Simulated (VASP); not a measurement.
# Y (I4/mmm) in VASP: further runs

Runs on Y. Level: PBEsol. Tasks: single point.

Program: VASP 6.6.1. These are calculated values, not measurements. Logs are shortened: lines on timing, memory, paths and dates and some standing lists are left out, and cuts for length are marked.

## Step 1: The cell of the first run

It takes space group I4/mmm (No. 139, tetragonal). Conventional cell: a = 3.339 Å, b = 3.339 Å, c = 5.094 Å, α = 90.00°, β = 90.00°, γ = 90.00°. Y (site symmetry 4/mmm) has 12 Y at 3.34 to 3.47 Å within 4.4 Å.

## Step 2: Single point, PBEsol (strain -0.050 along x and y, +0.025 along z)

Contents of INCAR:

```
SYSTEM = Y
ALGO     = Normal         ! electronic algorithm
EDIFF    = 1E-6           ! SCF threshold, eV
ENCUT    = 520            ! plane-wave cutoff, eV
GGA      = PS             ! functional
ISIF     = 2              ! what is computed and relaxed
ISMEAR   = 0              ! smearing method
LASPH    = .TRUE.         ! aspherical terms in the spheres
LCHARG   = .FALSE.        ! write CHGCAR
LREAL    = .FALSE.        ! projectors in reciprocal space
LWAVE    = .FALSE.        ! write WAVECAR
NBANDS   = 12             ! bands
NELM     = 60             ! most SCF steps
PREC     = Accurate       ! precision mode
SIGMA    = 0.15           ! smearing width, eV
```

Contents of KPOINTS:

```
k-points
0
G
  16 16 16
  0 0 0
```

Contents of POSCAR:

```
Y
1.0
    0.0000000000      2.3607500000      2.5471250000
    2.3607500000      0.0000000000      2.5471250000
    2.3607500000      2.3607500000      0.0000000000
Y
1
Direct
    0.0000000000      0.0000000000      0.0000000000
```

Potentials or basis: VASP PAW PBE potentials, release 64 (Y_sv).

On the command line:

```sh
cat potpaw_PBE.64/Y_sv/POTCAR > POTCAR
mpirun -np 1 vasp_std > vasp.out
```

OUTCAR:

```text
SYSTEM = Y
   EDIFF = 1E-6
   ENCUT = 520
   GGA = PS
   ISIF = 2
   ISMEAR = 0
   LASPH = .TRUE.
   LREAL = .FALSE.
   NELM = 60
   PREC = Accurate

 ion  position               nearest neighbor table
   1  0.000  0.000  0.000-

  LATTYP: Found a body centered tetragonal cell.
 ALAT       =     3.3386046674
 C/A-ratio  =     1.5258620015

  Lattice vectors:

 A1 = (  -2.3607500000,   0.0000000000,   2.5471250000)
 A2 = (   2.3607500000,   0.0000000000,   2.5471250000)
 A3 = (   0.0000000000,   2.3607500000,  -2.5471250000)

Analysis of symmetry for initial positions (statically):
=====================================================================
 Subroutine PRICEL returns:
 Original cell was already a primitive cell.

 Routine SETGRP: Setting up the symmetry group for a
 body centered tetragonal supercell.

 Subroutine GETGRP returns: Found 16 space group operations
 (whereof 16 operations were pure point group operations)
 out of a pool of 16 trial point group operations.

The static configuration has the point symmetry D_4h.

Analysis of symmetry for dynamics (positions and initial velocities):
=====================================================================
 Subroutine PRICEL returns:
 Original cell was already a primitive cell.

 Routine SETGRP: Setting up the symmetry group for a
 body centered tetragonal supercell.

 Subroutine GETGRP returns: Found 16 space group operations
 (whereof 16 operations were pure point group operations)
 out of a pool of 16 trial point group operations.

The dynamic configuration has the point symmetry D_4h.

 Subroutine INISYM returns: Found 16 space group operations
 (whereof 16 operations are pure point group operations),
 and found     1 'primitive' translations

----------------------------------------------------------------------------------------

                                     Primitive cell

  volume of cell :      28.3910

  direct lattice vectors                    reciprocal lattice vectors
     0.000000000  2.360750000  2.547125000    -0.211797098  0.211797098  0.196299750
     2.360750000  0.000000000  2.547125000     0.211797098 -0.211797098  0.196299750
     2.360750000  2.360750000  0.000000000     0.211797098  0.211797098 -0.196299750

  length of vectors
     3.472893078  3.472893078  3.338604667     0.358119552  0.358119552  0.358119552

  position of ions in fractional coordinates (direct lattice)
     0.000000000  0.000000000  0.000000000

  ion indices of the primitive-cell ions
   primitive index   ion index
[... 82 lines left out ...]
   TEBEG  =    0.0;   TEEND  =   0.0 temperature during run
   PSTRESS=    0.0 pullay stress
   NELECT =      11.0000    total number of electrons
   NUPDOWN=      -1.0000    fix difference up-down
   EMIN   =  10.00;   EMAX   =-10.00  energy-range for DOS
   EFERMI =   0.00;   METHOD = LEGACY
   ISMEAR =     0;   SIGMA  =   0.15  broadening in eV -4-tet -1-fermi 0-gaus
   EFERMI_NEDOS =   21; number of points for ismear=-14 and -15
   IALGO  =     38    algorithm
   IMIX   =      4    mixing-type and parameters
     AMIX     =   0.40;   BMIX     =  1.00
     AMIX_MAG =   1.60;   BMIX_MAG =  1.00
  volume/ion in A,a.u.               =      28.39       191.59
  Fermi-wavevector in a.u.,A,eV,Ry     =   1.193472  2.255335 19.379811  1.424376
  Thomas-Fermi vector in A             =   2.329486
   LORBIT       =      0    0 simple, 1 ext, 2 COOP (PROOUT), +10 PAW based schemes
   GGA     = PS    functional components
   LHFCALC =     F    Hartree Fock is set to
   AEXX    =    0.0000 exact exchange contribution
   IVDW    =     0    specifies the selected vdW correction
   LEPSILON=     F    determine dielectric tensor
   LRPA    =     F    only Hartree local field effects (RPA)
 non-spin polarized calculation
 Gauss-broadening in eV      SIGMA  =   0.15
  energy-cutoff  :      520.00
  volume of cell :       28.39
 maximum number of plane-waves:       783
 NGX is ok and might be reduce to    28

 number of electron      11.0000000 magnetization

 Free energy of the ion-electron system (eV)
  ---------------------------------------------------
  ext. energy  EPLUGINS =         0.00000000
  ---------------------------------------------------
  free energy    TOTEN  =        -6.77215543 eV

  energy without entropy =       -6.75690781  energy(sigma->0) =       -6.76453162

 E-fermi :   3.6592     XC(G=0): -10.1178

 val. band max:        3.6570858111   @ k =   0.5000   0.0000   0.1875
 cond. band min:       3.6596810245   @ k =  -0.3125   0.2500   0.1250
 fundamental gap:      0.0025952134
 Fermi energy:         3.6591991212

 k-point     1 :       0.0000    0.0000    0.0000
  band No.  band energies     occupation
      1     -38.6198      2.00000
      2     -18.2125      2.00000
      3     -18.1972      2.00000
      4     -18.1972      2.00000
      5      -1.2865      2.00000
      6       5.1254      0.00000
      7       5.8561      0.00000
      8       5.8561      0.00000
      9       7.3440      0.00000
     10       8.4708      0.00000
     11      13.1070      0.00000
     12      15.6801      0.00000
[... 331 lines left out ...]
 k-point    24 :      -0.0625    0.0625    0.0000
  band No.  band energies     occupation
      1     -38.6071      2.00000
      2     -18.3008      2.00000
      3     -18.2338      2.00000
      4     -18.1986      2.00000
      5      -0.9698      2.00000
      6       5.3117      0.00000
      7       5.4202      0.00000
      8       5.9962      0.00000
      9       7.4211      0.00000
     10       8.1020      0.00000
     11      13.8205      0.00000
     12      15.9693      0.00000

 [... further k-points ...]

------------------------ aborting loop because EDIFF is reached ----------------------------------------

  FORCE on cell =-STRESS in cart. coord.  units (eV):
  Direction    XX          YY          ZZ          XY          YZ          ZX
  --------------------------------------------------------------------------------------
  -------------------------------------------------------------------------------------
  Total        0.8228694      0.8228694      0.3413122      0.0000000     -0.0000000      0.0000000
  in kB       46.4366866     46.4366866     19.2611459      0.0000000     -0.0000000      0.0000000
  external PRESSURE =      37.3781730 kB  Pullay stress =       0.0000000 kB

 VOLUME and BASIS-vectors are now :
 -----------------------------------------------------------------------------
  energy-cutoff  :      520.00
  volume of cell :       28.39
      direct lattice vectors                 reciprocal lattice vectors
     0.000000000  2.360750000  2.547125000    -0.211797098  0.211797098  0.196299750
     2.360750000  0.000000000  2.547125000     0.211797098 -0.211797098  0.196299750
     2.360750000  2.360750000  0.000000000     0.211797098  0.211797098 -0.196299750

 POSITION                                       TOTAL-FORCE (eV/Angst)
 -----------------------------------------------------------------------------------
      0.00000      0.00000      0.00000         0.000000     -0.000000      0.000000
 -----------------------------------------------------------------------------------
    total drift:                               -0.000000     -0.000000     -0.000000

  FREE ENERGIE OF THE ION-ELECTRON SYSTEM (eV)
  ---------------------------------------------------
  free  energy   TOTEN  =        -6.7721554288 eV

  energy  without entropy=       -6.7569078123  energy(sigma->0) =       -6.76453162
```

OSZICAR:

```text
N       E                     dE             d eps       ncg     rms          rms(c)
DAV:   1     0.249859190087E+02    0.24986E+02   -0.56378E+03  8400   0.844E+02
DAV:   2    -0.564664244967E+01   -0.30633E+02   -0.29729E+02 10060   0.169E+02
DAV:   3    -0.691260962284E+01   -0.12660E+01   -0.12483E+01 11696   0.221E+01
DAV:   4    -0.694252101213E+01   -0.29911E-01   -0.29892E-01  9472   0.327E+00
DAV:   5    -0.694305768147E+01   -0.53667E-03   -0.53665E-03 10700   0.339E-01    0.241E+01
DAV:   6    -0.679416396292E+01    0.14889E+00   -0.19607E-01  9300   0.294E+00    0.147E+01
DAV:   7    -0.677594386238E+01    0.18220E-01   -0.27310E-01 10308   0.349E+00    0.133E+00
DAV:   8    -0.677225237480E+01    0.36915E-02   -0.31689E-02  9568   0.142E+00    0.247E-01
DAV:   9    -0.677216274397E+01    0.89631E-04   -0.70914E-04 10256   0.216E-01    0.677E-02
DAV:  10    -0.677215495660E+01    0.77874E-05   -0.69210E-05  9536   0.753E-02    0.213E-02
DAV:  11    -0.677215630728E+01   -0.13507E-05   -0.77824E-06  9836   0.228E-02    0.183E-02
DAV:  12    -0.677215542880E+01    0.87847E-06   -0.14987E-06  8484   0.106E-02
   1 F= -.67721554E+01 E0= -.67645316E+01  d E =-.152476E-01
```

stdout:

```text
POSCAR found type information on POSCAR Y
 POSCAR found :  1 types and       1 ions
 scaLAPACK will be used
 -----------------------------------------------------------------------------
|                                                                             |
|                                                                             |
|     You enforced a specific xc type in the INCAR file but a different       |
|     I HOPE YOU KNOW WHAT YOU ARE DOING!                                     |
|                                                                             |
 -----------------------------------------------------------------------------

 LDA part: xc-table for (Slater+PW92), standard interpolation
 POSCAR, INCAR and KPOINTS ok, starting setup
 FFT: planning ... GRIDC
 FFT: planning ... GRID_SOFT
 FFT: planning ... GRID
 WAVECAR not read
 entering main loop
```

Run time: 3.4 min. Hardware: 1 thread of Intel Xeon 8259CL, shared host; peak memory 0.28 GiB.

What came out:

```yaml
Free_energy: -6.7722 eV
Pressure: 3.7 GPa
Band_gap_on_the_k_mesh: zero (an odd number of electrons rules out a gap without spin polarisation)
```

Caveat: the cell differs from its parent crystal (strain -0.050 along x and y, +0.025 along z); the cell stands under pressure; the PAW data sets were made with another functional, which shifts forces and pressure a little.

## Step 3: Single point, PBEsol (strain -0.050 along x and y, +0.050 along z)

Contents of INCAR:

```
SYSTEM = Y
  PREC = Accurate
  ENCUT = 520
  EDIFF = 1E-6
  ISMEAR = 0
  SIGMA = 0.15
  LREAL = .FALSE.
  LASPH = .TRUE.
  NELM = 80
  ALGO = Normal
  ISIF = 2
  LWAVE = .FALSE.
  LCHARG = .FALSE.
  GGA = PS
  NBANDS = 12
```

Contents of KPOINTS:

```
Automatic mesh
0
G
  16 16 16
  0 0 0
```

Contents of POSCAR:

```
Y
1.0
    0.0000000000      2.3607500000      2.6092500000
    2.3607500000      0.0000000000      2.6092500000
    2.3607500000      2.3607500000      0.0000000000
Y
1
Direct
    0.0000000000      0.0000000000      0.0000000000
```

Potentials or basis: VASP PAW PBE potentials, release 64 (Y_sv).

On the command line:

```sh
cat potpaw_PBE.64/Y_sv/POTCAR > POTCAR
mpirun -np 1 vasp_std > vasp.out
```

It took 3.1 min on 1 thread of Intel Xeon 8259CL, shared host; peak memory 0.28 GiB.

It converged, with:

```yaml
Free_energy: -6.7766 eV
Pressure: 2.5 GPa
Band_gap_on_the_k_mesh: zero (an odd number of electrons rules out a gap without spin polarisation)
```

Stress tensor (GPa, compression positive):
```
3.66 0.00 0.00
0.00 3.66 0.00
0.00 0.00 0.13
```

Levels at points of the mesh, in eV from the Fermi level:
```csv
k point,band 3,band 4,band 5,band 6,band 7,band 8,band 9,band 10
"(0.00, 0.00, 0.00)",-21.94,-21.94,-4.92,1.31,2.27,2.27,3.40,4.86
"(0.50, 0.00, 0.00)",-22.11,-21.99,-2.13,1.02,1.22,2.22,5.64,6.09
"(0.50, 0.50, 0.00)",-22.15,-22.15,-2.09,-0.94,1.80,6.02,6.34,6.34
"(0.50, 0.00, 0.50)",-22.37,-22.19,-2.00,-1.11,3.10,5.68,5.78,6.91
```

Caveat: the cell differs from its parent crystal (strain -0.050 along x and y, +0.050 along z); the PAW data sets were made with another functional, which shifts forces and pressure a little.

## Step 4: Single point, PBEsol (strain +0.000 along x and y, -0.050 along z)

Contents of INCAR:

```
SYSTEM = Y
ALGO = Normal ; EDIFF = 1E-6
ENCUT = 520 ; GGA = PS
ISIF = 2 ; ISMEAR = 0
LASPH = .TRUE. ; LCHARG = .FALSE.
LREAL = .FALSE. ; LWAVE = .FALSE.
NBANDS = 12 ; NELM = 100
PREC = Accurate ; SIGMA = 0.15
```

Contents of KPOINTS:

```
k-points
0
G
  16 16 16
  0 0 0
```

Contents of POSCAR:

```
Y
1.0
    0.0000000000      2.4850000000      2.3607500000
    2.4850000000      0.0000000000      2.3607500000
    2.4850000000      2.4850000000      0.0000000000
Y
1
Direct
    0.0000000000      0.0000000000      0.0000000000
```

On the command line:

```sh
cat potpaw_PBE.64/Y_sv/POTCAR > POTCAR
mpirun -np 1 vasp_std > vasp.out
```

Run time: 3.2 min. Hardware: 1 thread of Intel Xeon 8259CL, shared host; peak memory 0.28 GiB.

The run converged. Its results:

- Free energy: -6.7940 eV
- Pressure: 2.4 GPa
- Band gap on the k mesh: zero (an odd number of electrons rules out a gap without spin polarisation)

Stress tensor (GPa, compression positive):
```
1.88 0.00 0.00
0.00 1.88 0.00
0.00 0.00 3.40
```

Levels at points of the mesh, in eV from the Fermi level:
```
           k point  band 1  band 2  band 3  band 4  band 5  band 6  band 7  band 8  band 9  band 10
(0.00, 0.00, 0.00)  -42.33  -21.95  -21.95  -21.95   -4.92    1.76    1.76    2.20    3.84     4.49
(0.50, 0.00, 0.00)  -42.23  -22.77  -22.08  -22.02   -2.13    1.00    1.42    1.98    5.71     6.04
(0.50, 0.50, 0.00)  -42.18  -22.71  -22.28  -22.28   -1.98   -1.19    3.09    5.87    6.37     6.37
(0.50, 0.00, 0.50)  -42.20  -22.72  -22.25  -22.18   -2.03   -1.03    2.39    5.86    6.12     6.59
```

Caveat: the cell differs from its parent crystal (strain +0.000 along x and y, -0.050 along z); the PAW data sets were made with another functional, which shifts forces and pressure a little.

## Step 5: Overview

| cell | gap on the mesh (eV) | pressure (GPa) |
| --- | --- | --- |
| a = 3.473, b = 3.473, c = 3.339 Å, angles 61.3, 61.3, 57.5°, 1 atom | none | 3.7 |
| a = 3.519, b = 3.519, c = 3.339 Å, angles 61.7, 61.7, 56.6°, 1 atom | none | 2.5 |
| a = 3.428, b = 3.428, c = 3.514 Å, angles 59.2, 59.2, 61.7°, 1 atom | none | 2.4 |

Alike in all rows: task single point; level PBEsol; potentials or basis VASP PAW PBE potentials, release 64 (Y_sv); no spin polarisation; k mesh 16 × 16 × 16; cutoff (eV) 520; smearing gaussian 0.15 eV.

Caveats: the PAW data sets were made with another functional, which shifts forces and pressure a little; the cell stands under pressure (at least some runs).

Absolute energies hang on the potentials; compare differences alone.
